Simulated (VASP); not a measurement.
Here is a VASP 6.6.1 calculation.

POSCAR

```
CuI
1.0
    3.0418141384      3.0418141384      0.0000000000
   -3.0418141384      3.0418141384      0.0000000000
    0.0000000000      3.0418141384      2.9714253042
Cu I
1 1
Direct
    0.7500000000      0.2500000000      0.5000000000
    0.0000000000      0.0000000000      0.0000000000
```

Contents of INCAR.step1:

```
SYSTEM = CuI
  ALGO = Normal
  EDIFF = 1E-4
  ENCUT = 520
  GGA = PE
  ISMEAR = 0
  LASPH = .True.
  LCHARG = .False.
  LREAL = .False.
  LWAVE = .True.
  NBANDS = 16
  NELM = 80
  PREC = Accurate
  SIGMA = 0.01
```

INCAR.step2

```
SYSTEM = CuI
  ALGO = Normal
  EDIFF = 1E-6
  ENCUT = 520
  ISIF = 2
  ISMEAR = 0
  ISTART = 1
  LASPH = .True.
  LCHARG = .False.
  LMIXTAU = .True.
  LREAL = .False.
  LWAVE = .False.
  METAGGA = R2SCAN
  NBANDS = 16
  NELM = 80
  PREC = Accurate
  SIGMA = 0.01
```

KPOINTS

```
k-points
0
Gamma
  6 6 6
  0 0 0
```

Potentials or basis: VASP PAW PBE potentials, release 64 (Cu, I).

Run with:

```bash
$ cat potpaw_PBE.64/Cu/POTCAR potpaw_PBE.64/I/POTCAR > POTCAR
$ cp INCAR.step1 INCAR
$ mpirun -np 1 vasp_std > vasp.out
$ cp INCAR.step2 INCAR
$ mpirun -np 1 vasp_std > vasp.out
```

(1) Predict the pressure.

(2) Predict the band gap on the k mesh.

Answers

(1) -0.3 GPa.

(2) 1.63 eV.

Caveat: the cell differs from its parent crystal (in-plane strain +0.01, then relaxed in part); the PAW data sets were made with another functional, which shifts forces and pressure a little; spin-orbit coupling is left out, which moves the levels of the heavy elements.

A run of the r2SCAN single point behind this (2 atoms in its input) needed 36 s (wall time) on one MPI rank of Intel Xeon 6975P-C (Granite Rapids). The host was shared, so the time is rough.
